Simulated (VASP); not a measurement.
Write the native input for VASP 6.6.1 that does the following.

| Property | Result |
| --- | --- |
| Task | single point |
| Functional | LDA |
| Potentials or basis | VASP PAW LDA potentials, release 64 (Ba_sv, Ti_sv, O) |
| Cutoff | 600 eV |
| k mesh | 6 × 6 × 6 |
| Occupations | gaussian, width 0.02 eV |
| Spin | no spin polarisation |
| Dipole correction | no |
| Further INCAR settings | ALGO = Normal; EDIFF = 1e-06; NBANDS = 28 |

The structure of BaTiO3 lies in POSCAR:

```
BaTiO3
1.0
    2.7880184327      1.6096631926      2.2805698130
   -2.7880184327      1.6096631926      2.2805698130
    0.0000000000     -3.2193263853      2.2805698130
Ba Ti O
1 1 3
Direct
   -0.0009337855     -0.0009337855     -0.0009337855
    0.4902097479      0.4902097479      0.4902097479
    0.5085532726      0.5085532726      0.0128174923
    0.0128174923      0.5085532726      0.5085532726
    0.5085532726      0.0128174923      0.5085532726
```

These files were run (other wordings do the same):

INCAR

```
SYSTEM = BaTiO3
PREC = Accurate
ENCUT = 600
EDIFF = 1E-6
ISMEAR = 0
SIGMA = 0.02
LREAL = .False.
LASPH = .True.
NELM = 120
ALGO = Normal
ISIF = 2
LWAVE = .False.
LCHARG = .False.
NBANDS = 28
GGA_COMPAT = .False.
```

KPOINTS

```
regular mesh
0
Gamma
  6 6 6
  0 0 0
```

Potentials or basis: VASP PAW LDA potentials, release 64 (Ba_sv, Ti_sv, O).

Launch:

```bash
$ cat potpaw_LDA.64/Ba_sv/POTCAR potpaw_LDA.64/Ti_sv/POTCAR potpaw_LDA.64/O/POTCAR > POTCAR
$ mpirun -np 1 vasp_std > vasp.out
```

Results of the run:

| Item | Value |
| --- | --- |
| Pressure | 2.3 GPa |
| Largest force | 0.089 eV/Å |
| Band gap on the k mesh | 2.09 eV (least direct gap 2.34 eV) |

Caveat: spin-orbit coupling is left out, which moves the levels of the heavy elements.

Wall time 36 s on 1 thread of Intel Xeon 8481C, on a shared host, peak memory 0.2 GiB.
